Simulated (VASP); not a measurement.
Set up this calculation in VASP 6.6.1, as the native input.

```yaml
Task: single point
Functional: PBE
Potentials_or_basis: VASP PAW PBE potentials, release 64 (Re)
Cutoff: 520 eV
k_mesh: 14 × 14 × 1
Occupations: fermi-dirac, width 0.05 eV
Spin: no spin polarisation
Dipole_correction: yes
Further_INCAR_settings: ALGO = Normal; EDIFF = 1e-06; NBANDS = 22; NELMDL = -8
```

The structure of Re lies in POSCAR:

```
Re
1.0
    2.7751003077      0.0000000000      0.0000000000
   -1.3875501538      2.4033073645      0.0000000000
    0.0000000000      0.0000000000     19.5354000000
Re
4
Direct
    0.8333333333      0.1666666667      0.3327298624
    0.1666666667      0.8333333333      0.4401123364
    0.8333333333      0.1666666667      0.5598876643
    0.1666666667      0.8333333333      0.6672701376
```

These files were run (other wordings do the same):

INCAR

```
SYSTEM = Re
PREC     = Accurate       ! precision mode
ENCUT    = 520            ! plane-wave cutoff, eV
EDIFF    = 1E-6           ! SCF threshold, eV
ISMEAR   = -1             ! smearing method
SIGMA    = 0.05           ! smearing width, eV
LREAL    = .False.        ! projectors in reciprocal space
LASPH    = .True.         ! aspherical terms in the spheres
NELM     = 120            ! most SCF steps
ALGO     = Normal         ! electronic algorithm
ISIF     = 2              ! what is computed and relaxed
LWAVE    = .False.        ! write WAVECAR
LCHARG   = .True.         ! write CHGCAR
LDIPOL   = .True.       
IDIPOL   = 3            
DIPOL    = 0.5 0.5 0.500
GGA      = PE             ! functional
LELF     = .True.         ! ELF
LVHAR    = .True.       
LVACPOTAV= .True.       
NBANDS   = 22             ! bands
GGA_COMPAT= .False.      
NELMDL   = -8
```

KPOINTS

```
regular mesh
0
Gamma
  14 14 1
  0 0 0
```

Potentials or basis: VASP PAW PBE potentials, release 64 (Re).

The run is started by

```sh
$ cat potpaw_PBE.64/Re/POTCAR > POTCAR
$ mpirun -np 1 vasp_std > vasp.out
```

It gave:

```
Largest force          : 0.074 eV/Å
Band gap on the k mesh : zero (bands 14 and 15 overlap by 2.96 eV)
```

Caveat: spin-orbit coupling is left out, which moves the levels of the heavy elements.

Wall time 3.5 min on 1 thread of Intel Xeon 8481C, on a shared host, peak memory 0.29 GiB.
